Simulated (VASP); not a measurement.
# Cu (I4/mmm) in VASP: further runs, part 2 of 2

VASP 6.6.1.

## (3) Single point, r2SCAN (uniaxial strain along c: -4.0 %, then relaxed in part)

Contents of POSCAR:

```
Cu
1.0
    1.8206154697      1.8206154697      0.0000000000
   -1.8206154697      1.8206154697      0.0000000000
    0.0000000000      0.0000000000      3.4335957418
Cu
2
Direct
    0.0000000000      0.0000000000      0.0000000000
    0.5000000000      0.5000000000      0.5000000000
```

Contents of INCAR.step1:

```
SYSTEM = Cu
ALGO = Normal ; EDIFF = 1E-4
ENCUT = 520 ; GGA = PE
ISMEAR = 0 ; LASPH = .TRUE.
LCHARG = .FALSE. ; LREAL = .FALSE.
LWAVE = .TRUE. ; NBANDS = 18
NELM = 100 ; PREC = Accurate
SIGMA = 0.1
```

Contents of INCAR.step2:

```
SYSTEM = Cu
ALGO = Normal ; EDIFF = 1E-7
ENCUT = 520 ; ISIF = 2
ISMEAR = 0 ; ISTART = 1
LASPH = .TRUE. ; LCHARG = .TRUE.
LELF = .TRUE. ; LMIXTAU = .TRUE.
LREAL = .FALSE. ; LVHAR = .TRUE.
LWAVE = .FALSE. ; METAGGA = R2SCAN
NBANDS = 18 ; NELM = 100
PREC = Accurate ; SIGMA = 0.1
```

Contents of KPOINTS:

```
k-points
0
G
  20 20 14
  0 0 0
```

Potentials or basis: VASP PAW PBE potentials, release 64 (Cu).

On the command line:

```bash
> cat potpaw_PBE.64/Cu/POTCAR > POTCAR
> cp INCAR.step1 INCAR
> mpirun -np 1 vasp_std > vasp.out
> cp INCAR.step2 INCAR
> mpirun -np 1 vasp_std > vasp.out
```

OUTCAR:

```text
SYSTEM = Cu
   EDIFF = 1E-7
   ENCUT = 520
   ISIF = 2
   ISMEAR = 0
   ISTART = 1
   LASPH = .TRUE.
   LREAL = .FALSE.
   METAGGA = R2SCAN
   NELM = 100
   PREC = Accurate

 ion  position               nearest neighbor table
   1  0.000  0.000  0.000-   2 2.50   2 2.50   2 2.50   2 2.50   2 2.50   2 2.50   2 2.50   2 2.50

   2  0.500  0.500  0.500-   1 2.50   1 2.50   1 2.50   1 2.50   1 2.50   1 2.50   1 2.50   1 2.50

  LATTYP: Found a simple tetragonal cell.
 ALAT       =     2.5747390891
 C/A-ratio  =     1.3335703630
[... 716 lines left out ...]

  FORCE on cell =-STRESS in cart. coord.  units (eV):
  Direction    XX          YY          ZZ          XY          YZ          ZX
  --------------------------------------------------------------------------------------
  -------------------------------------------------------------------------------------
  Total        0.1068736      0.1068736      0.4986873      0.0000000     -0.0000000      0.0000000
  in kB        7.5225545      7.5225545     35.1013078      0.0000000     -0.0000000      0.0000000
  external PRESSURE =      16.7154723 kB  Pullay stress =       0.0000000 kB

 VOLUME and BASIS-vectors are now :
 -----------------------------------------------------------------------------
  energy-cutoff  :      520.00
  volume of cell :       22.76
      direct lattice vectors                 reciprocal lattice vectors
     1.820615470  1.820615470  0.000000000     0.274632402  0.274632402  0.000000000
    -1.820615470  1.820615470  0.000000000    -0.274632402  0.274632402  0.000000000
     0.000000000  0.000000000  3.433595742     0.000000000  0.000000000  0.291239877

 POSITION                                       TOTAL-FORCE (eV/Angst)
 -----------------------------------------------------------------------------------
      0.00000      0.00000      0.00000         0.000000      0.000000      0.000000
      0.00000      1.82062      1.71680        -0.000000     -0.000000      0.000000
 -----------------------------------------------------------------------------------
    total drift:                               -0.000000      0.000000      0.000000

  FREE ENERGIE OF THE ION-ELECTRON SYSTEM (eV)
  ---------------------------------------------------
  free  energy   TOTEN  =       -21.6460059626 eV

  energy  without entropy=      -21.6429173494  energy(sigma->0) =      -21.64446166
```

OSZICAR.step1:

```text
N       E                     dE             d eps       ncg     rms          rms(c)
DAV:   1     0.123176892970E+03    0.12318E+03   -0.10736E+04 20848   0.222E+03
DAV:   2    -0.267782007413E+01   -0.12585E+03   -0.11954E+03 19050   0.291E+02
DAV:   3    -0.917902078322E+01   -0.65012E+01   -0.62667E+01 21040   0.890E+01
DAV:   4    -0.925199713641E+01   -0.72976E-01   -0.72919E-01 21968   0.101E+01
DAV:   5    -0.925296759582E+01   -0.97046E-03   -0.97043E-03 22828   0.100E+00    0.109E+01
DAV:   6    -0.809527729898E+01    0.11577E+01   -0.10869E+01 20386   0.953E+01    0.520E+00
DAV:   7    -0.744462787033E+01    0.65065E+00   -0.20506E+00 20570   0.386E+01    0.830E-01
DAV:   8    -0.742172506379E+01    0.22903E-01   -0.13579E-02 21736   0.142E+00    0.450E-01
DAV:   9    -0.741807341430E+01    0.36516E-02   -0.52642E-03 21934   0.210E+00    0.214E-02
DAV:  10    -0.741810627513E+01   -0.32861E-04   -0.17405E-04 17874   0.147E-01
   1 F= -.74181063E+01 E0= -.74165032E+01  d E =-.320611E-02
```

Run time: 7 min. Hardware: 1 thread of Intel Xeon Platinum 8488C (Sapphire Rapids), shared host; peak memory 0.28 GiB.

What came out:

```yaml
Free_energy: -21.6460 eV
Pressure: 1.7 GPa
Band_gap_on_the_k_mesh: zero (bands 11 and 12 overlap by 8.76 eV)
```

Levels at points of the mesh, in eV from the Fermi level:
```
           k point  band 8  band 9  band 10  band 11  band 12  band 13  band 14  band 15
(0.00, 0.00, 0.00)   -2.29   -1.83    -1.62    -1.62     2.50     8.76    13.07    13.07
(0.50, 0.00, 0.00)   -2.81   -2.45    -2.45    -0.53    -0.53    10.96    10.96    12.57
(0.50, 0.50, 0.00)   -1.74   -1.56    -1.56     1.09     1.09     7.14     7.14    14.56
(0.00, 0.00, 0.50)   -2.65   -2.65    -2.65    -2.21    -2.21    17.71    17.71    17.71
(0.50, 0.00, 0.50)   -1.86   -1.73    -1.73    -1.17    -1.17     4.16     4.16    21.67
(0.50, 0.50, 0.50)   -2.43   -1.74    -1.74     6.55     6.55     6.55     6.55     8.39
```

Caveat: the cell differs from its parent crystal (uniaxial strain along c: -4.0 %, then relaxed in part); the PAW data sets were made with another functional, which shifts forces and pressure a little.
